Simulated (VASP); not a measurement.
PtSe2, 3 atoms in the cell. The cell holds a slab with vacuum, 3 atoms: a = 3.658 Å, b = 3.658 Å, c = 31.121 Å, α = 90.00°, β = 90.00°, γ = 120.00°. 

- Program: VASP 6.6.1
- Task: single point
- Functional: PBE
- Dispersion: D3(BJ)
- Potentials or basis: VASP PAW PBE potentials, release 64 (Se, Pt)
- Cutoff: 400 eV
- k mesh: 9 × 9 × 1
- Occupations: gaussian, width 0.02 eV
- Spin: no spin polarisation
- Dipole correction: yes
- Further INCAR settings: ALGO = Normal; EDIFF = 1e-06; NBANDS = 18; NELMDL = -8

Potentials or basis: VASP PAW PBE potentials, release 64 (Se, Pt).

Launch:

```bash
$ cat potpaw_PBE.64/Se/POTCAR potpaw_PBE.64/Pt/POTCAR > POTCAR
$ mpirun -np 1 vasp_std > vasp.out
```

Hardware: 1 thread of Intel Xeon 8481C (shared host).

Question: How long does it take, and how much memory?

Answer: Run time: 99 s on 1 thread of Intel Xeon 8481C, on a shared host, peak memory 0.35 GiB. Counts: scf iterations 28, k points 12.
